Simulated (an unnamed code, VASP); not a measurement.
# Re in VASP and in the unnamed code

```
CELL_PARAMETERS angstrom
4.47231 0.00000 0.00000
-2.23616 3.87314 0.00000
0.00000 0.00000 2.62637
ATOMIC_POSITIONS crystal
Re 0.33333 0.00000 0.33333
Re 0.00000 0.33333 0.66667
Re 0.66667 0.66667 0.00000
```

Alike in both runs: functional PBE; k mesh 6 × 6 × 4; occupations gaussian, width 0.1 eV; no spin polarisation.

The unnamed code relaxed the structure, and its values are those at the end. VASP's run is a single point on that final structure, the one shown.

|  | VASP | unnamed code |
| --- | --- | --- |
| version | VASP 6.6.1 | unnamed code |
| potentials or method | VASP PAW PBE potentials, release 64 (Re) | scalar-relativistic, plane waves, PAW |
| plane-wave cutoff (eV) | 520 | 420 |
| valence electrons in the cell | 21 | 45 |

```tsv
	VASP	unnamed code	unnamed code less VASP
gap on the k mesh at the Fermi level (eV)	none	none	-
pressure (GPa)	-0.6	0.0	+0.54
```

A gap of «none» marks a metal or a gap that the smearing closes. VASP's potentials hold 21 valence electrons a cell and the unnamed code's 45, so a difference there can come from the potentials and not from the codes.

The k mesh is coarse, so the values compare programs but aren't converged. Spin-orbit coupling is off throughout.
